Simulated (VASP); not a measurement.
# SnO (P4/nmm) in VASP: a series of runs

SnO is run at these levels: PBEsol, SVWN5, PBE; tasks: single point.

All numbers are computed with VASP 6.6.1; they aren't measurements. Logs are shortened: lines on timing, memory, paths and dates and some standing lists are left out, and cuts for length are marked.

## (1) The cell of the first run

It takes space group P4/nmm (No. 129, tetragonal). Conventional cell: a = 3.743 Å, b = 3.743 Å, c = 4.437 Å, α = 90.00°, β = 90.00°, γ = 90.00°. Within 2.9 Å of Sn (site symmetry 4mm) lie 4 O at 2.20 Å. Within 2.9 Å of O (site symmetry -4m2) lie 4 Sn at 2.20 Å and 4 O at 2.65 Å.

## (2) Single point, PBEsol

INCAR

```
SYSTEM = SnO
PREC = Accurate
ENCUT = 1340
EDIFF = 1E-6
ISMEAR = -1
SIGMA = 0.05
LREAL = .False.
LASPH = .True.
NELM = 120
ALGO = Normal
ISIF = 2
LWAVE = .False.
LCHARG = .False.
GGA = PS
NBANDS = 28
GGA_COMPAT = .False.
```

KPOINTS

```
regular mesh
0
Gamma
  7 7 6
  0 0 0
```

POSCAR

```
SnO
1.0
    3.7434594936      0.0000000000      0.0000000000
    0.0000000000      3.7434594936      0.0000000000
    0.0000000000      0.0000000000      4.4368162981
Sn O
2 2
Direct
    0.5000000000      0.0000000000      0.7396392632
    0.0000000000      0.5000000000      0.2603607368
    0.0000000000      0.0000000000      0.0000000000
    0.5000000000      0.5000000000      0.0000000000
```

Potentials or basis: VASP PAW PBE potentials, release 64 (Sn_d, O_h).

Command:

```
cat potpaw_PBE.64/Sn_d/POTCAR potpaw_PBE.64/O_h/POTCAR > POTCAR
mpirun -np 1 vasp_std > vasp.out
```

OUTCAR:

```text
SYSTEM = SnO
   PREC = Accurate
   ENCUT = 1340
   EDIFF = 1E-6
   ISMEAR = -1
   LREAL = .False.
   LASPH = .True.
   NELM = 120
   ISIF = 2
   GGA = PS

 ion  position               nearest neighbor table
   1  0.500  0.000  0.740-   3 2.20   4 2.20   4 2.20   3 2.20   2 3.40   2 3.40   2 3.40   2 3.40
                             2 3.51   2 3.51   2 3.51   2 3.51
   2  0.000  0.500  0.260-   3 2.20   4 2.20   3 2.20   4 2.20   1 3.40   1 3.40   1 3.40   1 3.40
                             1 3.51   1 3.51   1 3.51   1 3.51
   3  0.000  0.000  0.000-   1 2.20   2 2.20   2 2.20   1 2.20
   4  0.500  0.500  0.000-   1 2.20   2 2.20   1 2.20   2 2.20

  LATTYP: Found a simple tetragonal cell.
 ALAT       =     3.7434594936
 C/A-ratio  =     1.1852181934

  Lattice vectors:

 A1 = (   3.7434594936,   0.0000000000,   0.0000000000)
 A2 = (   0.0000000000,   3.7434594936,   0.0000000000)
 A3 = (   0.0000000000,   0.0000000000,   4.4368162981)

Analysis of symmetry for initial positions (statically):
=====================================================================
 Subroutine PRICEL returns:
 Original cell was already a primitive cell.

 Routine SETGRP: Setting up the symmetry group for a
 simple tetragonal supercell.

 Subroutine GETGRP returns: Found 16 space group operations
 (whereof  8 operations were pure point group operations)
 out of a pool of 16 trial point group operations.

The static configuration has the point symmetry D_2d.
 The point group associated with its full space group is D_4h.

Analysis of symmetry for dynamics (positions and initial velocities):
=====================================================================
 Subroutine PRICEL returns:
 Original cell was already a primitive cell.

 Routine SETGRP: Setting up the symmetry group for a
 simple tetragonal supercell.

 Subroutine GETGRP returns: Found 16 space group operations
 (whereof  8 operations were pure point group operations)
 out of a pool of 16 trial point group operations.

The dynamic configuration has the point symmetry D_2d.
 The point group associated with its full space group is D_4h.

 Subroutine INISYM returns: Found 16 space group operations
 (whereof  8 operations are pure point group operations),
 and found     1 'primitive' translations

----------------------------------------------------------------------------------------

                                     Primitive cell

  volume of cell :      62.1753

  direct lattice vectors                    reciprocal lattice vectors
     3.743459494  0.000000000  0.000000000     0.267132582  0.000000000  0.000000000
     0.000000000  3.743459494  0.000000000     0.000000000  0.267132582  0.000000000
     0.000000000  0.000000000  4.436816298     0.000000000  0.000000000  0.225386839

  length of vectors
     3.743459494  3.743459494  4.436816298     0.267132582  0.267132582  0.225386839

  position of ions in fractional coordinates (direct lattice)
     0.500000000  0.000000000  0.739639263
     0.000000000  0.500000000  0.260360737
     0.000000000  0.000000000  0.000000000
     0.500000000  0.500000000  0.000000000

  ion indices of the primitive-cell ions
   primitive index   ion index
                 1           1
                 2           2
                 3           3
                 4           4

----------------------------------------------------------------------------------------

 KPOINTS: regular mesh

Automatic generation of k-mesh.
 Grid dimensions read from file:
 generate k-points for:    7    7    6

 Generating k-lattice:

  Cartesian coordinates                     Fractional coordinates (reciprocal lattice)
     0.038161797  0.000000000  0.000000000     0.142857143  0.000000000  0.000000000
     0.000000000  0.038161797  0.000000000     0.000000000  0.142857143  0.000000000
     0.000000000  0.000000000  0.037564473     0.000000000  0.000000000  0.166666667

  Length of vectors
     0.038161797  0.038161797  0.037564473

  Shift w.r.t. Gamma in fractional coordinates (k-lattice)
     0.000000000  0.000000000  0.000000000

 Subroutine IBZKPT returns following result:
 ===========================================

 Found     40 irreducible k-points:

 Following reciprocal coordinates:
            Coordinates               Weight
  0.000000  0.000000  0.000000      1.000000
  0.142857  0.000000  0.000000      4.000000
  0.285714  0.000000  0.000000      4.000000
  0.428571  0.000000  0.000000      4.000000
  0.142857  0.142857  0.000000      4.000000
  0.285714  0.142857  0.000000      8.000000
[... 16 lines left out ...]
  0.285714  0.000000  0.333333      8.000000
  0.428571  0.000000  0.333333      8.000000
 [... further k-points ...]
   k-points           NKPTS =     40   k-points in BZ     NKDIM =     40   number of bands    NBANDS=     28
   number of dos      NEDOS =    301   number of ions     NIONS =      4
   total plane-waves  NPLWV = 124416
   dimension x,y,z NGX =    48 NGY =   48 NGZ =   54
   dimension x,y,z NGXF=    96 NGYF=   96 NGZF=  108
   ions per type =               2   2
   NGX,Y,Z   is equivalent  to a cutoff of  21.32, 21.32, 20.23 a.u.
   NGXF,Y,Z  is equivalent  to a cutoff of  42.63, 42.63, 40.47 a.u.
 SYSTEM =  SnO
   PREC   = accura    normal or accurate (medium, high low for compatibility)
   ISTART =      0    job   : 0-new  1-cont  2-samecut
   ICHARG =      2    charge: 1-file 2-atom 10-const
   ISPIN  =      1    spin polarized calculation?
   LNONCOLLINEAR =      F non collinear calculations
   LSORBIT =      F    spin-orbit coupling
   LASPH  =      T    aspherical Exc in radial PAW
   ENCUT  = 1340.0 eV  98.49 Ry    9.92 a.u.  11.17 11.17 13.24*2*pi/ulx,y,z
   NELM   =    120;   NELMIN=  2; NELMDL= -5     # of ELM steps
   EDIFF  = 0.1E-05   stopping-criterion for ELM
   LREAL  =      F    real-space projection
   EDIFFG = 0.1E-04   stopping-criterion for IOM
   NSW    =      0    number of steps for IOM
   IBRION =     -1    ionic relax: 0-MD 1-quasi-New 2-CG
   NFREE  =      0    steps in history (QN), initial steepest desc. (CG)
   ISIF   =      2    stress and relaxation
   ISYM   =      2    0-nonsym 1-usesym 2-fastsym
   POTIM  = 0.5000    time-step for ionic-motion
   TEBEG  =    0.0;   TEEND  =   0.0 temperature during run
   PSTRESS=    0.0 pullay stress
   NELECT =      40.0000    total number of electrons
   NUPDOWN=      -1.0000    fix difference up-down
   EMIN   =  10.00;   EMAX   =-10.00  energy-range for DOS
   EFERMI =   0.00;   METHOD = LEGACY
   ISMEAR =    -1;   SIGMA  =   0.05  broadening in eV -4-tet -1-fermi 0-gaus
   EFERMI_NEDOS =   21; number of points for ismear=-14 and -15
   IALGO  =     38    algorithm
   IMIX   =      4    mixing-type and parameters
     AMIX     =   0.40;   BMIX     =  1.00
     AMIX_MAG =   1.60;   BMIX_MAG =  1.00
  volume/ion in A,a.u.               =      15.54       104.89
  Fermi-wavevector in a.u.,A,eV,Ry     =   1.413261  2.670675 27.174992  1.997306
  Thomas-Fermi vector in A             =   2.534924
   LORBIT       =      0    0 simple, 1 ext, 2 COOP (PROOUT), +10 PAW based schemes
   GGA     = PS    functional components
   LHFCALC =     F    Hartree Fock is set to
   AEXX    =    0.0000 exact exchange contribution
   IVDW    =     0    specifies the selected vdW correction
   LEPSILON=     F    determine dielectric tensor
   LRPA    =     F    only Hartree local field effects (RPA)
 non-spin polarized calculation
  energy-cutoff  :     1340.00
  volume of cell :       62.18
 maximum number of plane-waves:      6952
 NGX is ok and might be reduce to    48

 number of electron      40.0000000 magnetization

 Free energy of the ion-electron system (eV)
  ---------------------------------------------------
  ext. energy  EPLUGINS =         0.00000000
  ---------------------------------------------------
  free energy    TOTEN  =       -24.13872918 eV

  energy without entropy =      -24.13464078  energy(sigma->0) =      -24.13668498

 E-fermi :   8.7816     XC(G=0): -11.1798

 val. band max:        8.7763809044   @ k =   0.1429   0.0000   0.0000
 cond. band min:       8.8145785311   @ k =   0.0000   0.0000   0.0000
 fundamental gap:      0.0381976267
 Fermi energy:         8.7816306352

 k-point     1 :       0.0000    0.0000    0.0000
  band No.  band energies     occupation
      1     -13.3878      2.00000
      2     -12.8922      2.00000
      3     -12.8922      2.00000
      4     -12.8505      2.00000
      5     -12.8324      2.00000
      6     -12.8226      2.00000
[... 20 lines left out ...]
     27      15.3028      0.00000
     28      15.4058      0.00000

 k-point     2 :       0.1429    0.0000    0.0000
  band No.  band energies     occupation
      1     -13.3741      2.00000
      2     -12.8887      2.00000
      3     -12.8826      2.00000
      4     -12.8636      2.00000
      5     -12.8220      2.00000
      6     -12.8217      2.00000
[... 20 lines left out ...]
     27      15.4083      0.00000
     28      17.0246      0.00000

 k-point     3 :       0.2857    0.0000    0.0000
  band No.  band energies     occupation
      1     -13.3373      2.00000
      2     -13.0344      2.00000
      3     -12.8754      2.00000
      4     -12.8558      2.00000
      5     -12.8233      2.00000
      6     -12.8169      2.00000
[... 20 lines left out ...]
     27      15.7938      0.00000
     28      19.1012      0.00000

 k-point     4 :       0.4286    0.0000    0.0000
  band No.  band energies     occupation
      1     -13.2776      2.00000
      2     -13.1810      2.00000
      3     -12.8527      2.00000
      4     -12.8307      2.00000
      5     -12.8181      2.00000
      6     -12.8047      2.00000
[... 578 lines left out ...]
     27      17.3341      0.00000
     28      17.4814      0.00000

 k-point    23 :       0.2857    0.0000    0.3333
  band No.  band energies     occupation
      1     -13.3307      2.00000
      2     -13.0977      2.00000
      3     -12.8803      2.00000
      4     -12.8358      2.00000
      5     -12.8324      2.00000
      6     -12.8230      2.00000
[... 20 lines left out ...]
     27      17.5665      0.00000
     28      19.0434      0.00000

 k-point    24 :       0.4286    0.0000    0.3333
  band No.  band energies     occupation
      1     -13.2993      2.00000
      2     -13.2274      2.00000
      3     -12.8821      2.00000
      4     -12.8653      2.00000
      5     -12.8208      2.00000
      6     -12.8164      2.00000
[... 20 lines left out ...]
     27      17.8357      0.00000
     28      18.4394      0.00000

 [... further k-points ...]

------------------------ aborting loop because EDIFF is reached ----------------------------------------

  FORCE on cell =-STRESS in cart. coord.  units (eV):
  Direction    XX          YY          ZZ          XY          YZ          ZX
  --------------------------------------------------------------------------------------
  -------------------------------------------------------------------------------------
  Total        2.0320282      2.0320282      2.0470921      0.0000000      0.0000000      0.0000000
  in kB       52.3627663     52.3627663     52.7509438      0.0000000      0.0000000      0.0000000
  external PRESSURE =      52.4921588 kB  Pullay stress =       0.0000000 kB

 VOLUME and BASIS-vectors are now :
 -----------------------------------------------------------------------------
  energy-cutoff  :     1340.00
  volume of cell :       62.18
      direct lattice vectors                 reciprocal lattice vectors
     3.743459494  0.000000000  0.000000000     0.267132582  0.000000000  0.000000000
     0.000000000  3.743459494  0.000000000     0.000000000  0.267132582  0.000000000
     0.000000000  0.000000000  4.436816298     0.000000000  0.000000000  0.225386839

 POSITION                                       TOTAL-FORCE (eV/Angst)
 -----------------------------------------------------------------------------------
      1.87173      0.00000      3.28164         0.000000     -0.000000     -0.084400
      0.00000      1.87173      1.15517        -0.000000     -0.000000      0.084400
      0.00000      0.00000      0.00000        -0.000000     -0.000000      0.000000
      1.87173      1.87173      0.00000        -0.000000      0.000000      0.000000
 -----------------------------------------------------------------------------------
    total drift:                                0.000000      0.000000      0.000000

  FREE ENERGIE OF THE ION-ELECTRON SYSTEM (eV)
  ---------------------------------------------------
  free  energy   TOTEN  =       -24.1387291824 eV

  energy  without entropy=      -24.1346407837  energy(sigma->0) =      -24.13668498
```

Wall time 5.2 min (1 thread of Intel Xeon Platinum 8375C at 2.90GHz (Ice Lake), shared host); peak memory 0.49 GiB.

What came out:

```
Free energy            : -24.1387 eV
Pressure               : 5.2 GPa
Largest force          : 0.084 eV/Å
Band gap on the k mesh : zero (bands 20 and 21 overlap by 0.42 eV)
```

Forces on the atoms (eV/Å):
```
Sn   0.000  0.000 -0.084
Sn   0.000  0.000  0.084
O    0.000  0.000  0.000
O    0.000  0.000  0.000
```

Caveat: the cell stands under pressure; semilocal functionals underestimate gaps, and a narrow one can read as zero; the PAW data sets were made with another functional, which shifts forces and pressure a little; spin-orbit coupling is left out, which moves the levels of the heavy elements.

(Part 1 of 2 ends here.)

The gap in the log of VASP goes by the Fermi energy; the results here count the filled bands.